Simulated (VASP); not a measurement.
Wanted: the native input for a VASP 6.6.1 run.

| Property | Result |
| --- | --- |
| Task | G0W0 quasiparticle levels |
| Functional | PBE |
| Potentials or basis | VASP PAW PBE potentials, release 64 (Al_GW, N_GW) |
| Cutoff | 500 eV |
| k mesh | 6 × 6 × 6 |
| Occupations | gaussian, width 0.01 eV |
| Spin | no spin polarisation |
| Dipole correction | no |
| GW scheme | G0W0 |
| GW iterations | 1 |
| Cutoff of the response function | 150 |
| Frequency points | 48 |
| Empty bands | 30 |
| Further INCAR settings | ALGO = EVGW0; EDIFF = 1e-08; NBANDS = 34 |

AlN:

```
Al N
1.0
     0.00000    2.01887    2.01887
     2.01887    0.00000    2.01887
     2.01887    2.01887    0.00000
Al N
1 1
Direct
  0.00000 0.00000 0.00000
  0.50000 0.50000 0.50000
```

One way to write it, as run:

POSCAR

```
AlN
1.0
    0.0000000000      2.0188684454      2.0188684454
    2.0188684454      0.0000000000      2.0188684454
    2.0188684454      2.0188684454      0.0000000000
Al N
1 1
Direct
    0.0000000000      0.0000000000      0.0000000000
    0.5000000000      0.5000000000      0.5000000000
```

INCAR.step1

```
SYSTEM = AlN
PREC = Accurate ; ENCUT = 500
EDIFF = 1E-8 ; ISMEAR = 0
SIGMA = 0.01 ; LREAL = .False.
LASPH = .True. ; NELM = 60
ALGO = Normal ; LWAVE = .True.
LCHARG = .False. ; GGA = PE
```

INCAR.step2

```
SYSTEM = AlN
PREC = Accurate ; ENCUT = 500
EDIFF = 1E-8 ; ISMEAR = 0
SIGMA = 0.01 ; LREAL = .False.
LASPH = .True. ; NELM = 1
ALGO = Exact ; LWAVE = .True.
LCHARG = .False. ; GGA = PE
NBANDS = 34 ; LOPTICS = .True.
ISTART = 1
```

INCAR.step3

```
SYSTEM = AlN
PREC = Accurate ; ENCUT = 500
EDIFF = 1E-8 ; ISMEAR = 0
SIGMA = 0.01 ; LREAL = .False.
LASPH = .True. ; ALGO = EVGW0
LWAVE = .False. ; LCHARG = .False.
GGA = PE ; NELMGW = 1
NBANDS = 34 ; ENCUTGW = 150.0
NOMEGA = 48 ; PRECFOCK = Fast
ISTART = 1 ; NBANDSGW = 12
```

KPOINTS

```
Automatic mesh
0
Gamma
  6 6 6
  0 0 0
```

Potentials or basis: VASP PAW PBE potentials, release 64 (Al_GW, N_GW).

Launch:

```bash
$ cat potpaw_PBE.64/Al_GW/POTCAR potpaw_PBE.64/N_GW/POTCAR > POTCAR
$ cp INCAR.step1 INCAR
$ mpirun -np 1 vasp_std > vasp.out
$ cp INCAR.step2 INCAR
$ mpirun -np 1 vasp_std > vasp.out
$ cp INCAR.step3 INCAR
$ mpirun -np 1 vasp_std > vasp.out
```

It gave:

```
Quasiparticle gap                                   : 6.18 eV
Least direct quasiparticle gap                      : 7.47 eV
Band gap of the starting levels on the mesh         : 4.65 eV
Least direct gap of the starting levels on the mesh : 5.74 eV
```

Caveat: the k points lie up to 0.45 Å⁻¹ apart; bands, screening cutoff and mesh are small and nothing is extrapolated, so the quasiparticle values aren't converged.

Wall time 2.4 min on 1 thread of Intel Xeon 8259CL, with other jobs on the host, peak memory 0.22 GiB.
